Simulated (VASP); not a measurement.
A run of VASP 6.6.1:

INCAR

```
SYSTEM = P3O2
PREC = Accurate
ENCUT = 1340
EDIFF = 1E-6
ISMEAR = 0
SIGMA = 0.1
LREAL = .False.
LASPH = .True.
NELM = 120
ALGO = Normal
ISIF = 2
LWAVE = .False.
LCHARG = .False.
GGA = PE
NBANDS = 22
GGA_COMPAT = .False.
```

File KPOINTS:

```
Automatic mesh
0
Gamma
  6 6 6
  0 0 0
```

POSCAR

```
P3O2
1.0
    1.5268448851      0.8815243054     10.7089382198
   -1.5268448851      0.8815243054     10.7089382198
    0.0000000000     -1.7630486109     10.7089382198
P O
3 2
Direct
    0.0000000000      0.0000000000      0.0000000000
    0.1869420844      0.1869420844      0.1869420844
    0.8130579156      0.8130579156      0.8130579156
    0.3608033559      0.3608033559      0.3608033559
    0.6391966441      0.6391966441      0.6391966441
```

Potentials or basis: VASP PAW PBE potentials, release 64 (P, O_h).

The run is started by

```bash
$ cat potpaw_PBE.64/P/POTCAR potpaw_PBE.64/O_h/POTCAR > POTCAR
$ mpirun -np 1 vasp_std > vasp.out
```

Hardware: 1 thread of AMD EPYC 9R45 96-Core Processor (Zen 5), with other jobs on the host.

Task: How long does it take, and how much memory?

Result: Wall time 51 min on 1 thread of AMD EPYC 9R45 96-Core Processor (Zen 5), with other jobs on the host, peak memory 3.6 GiB. Counts: scf iterations 16, k points 32.
